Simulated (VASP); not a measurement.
# RbCd: single point with PBE

The system is RbCd, a sheet with vacuum.

```
CELL_PARAMETERS angstrom
5.37717 0.00000 0.00000
0.00000 5.37717 0.00000
0.00000 0.00000 23.80000
ATOMIC_POSITIONS crystal
Rb 0.50000 0.50000 0.29412
Cd 0.00000 0.00000 0.29412
```

The cell was generated, and may not be a known phase.

- Program: VASP 6.6.1
- Task: single point
- Functional: PBE
- Potentials or basis: VASP PAW PBE potentials, release 64 (Rb_sv, Cd)
- Cutoff: 520 eV
- k mesh: 10 × 10 × 1
- Occupations: gaussian, width 0.1 eV
- Spin: no spin polarisation

- Band gap on the k mesh: zero (an odd number of electrons rules out a gap without spin polarisation)
- Work function of the upper face: 2.14 eV
- Work function of the lower face: 2.14 eV

Levels at points of the mesh, in eV from the Fermi level:
```tsv
k point	band 8	band 9	band 10	band 11	band 12	band 13
(0.00, 0.00, 0.00)	-9.14	-9.13	-3.94	0.18	1.36	2.11
(0.50, 0.00, 0.00)	-9.12	-9.11	-3.31	-0.71	0.64	1.47
(0.50, 0.50, 0.00)	-9.14	-9.10	-3.24	0.39	0.39	1.54
```

Wall time 3.2 min on 1 thread of Intel(R) Xeon(R) 6975P-C (Granite Rapids), on a shared host, peak memory 0.74 GiB.
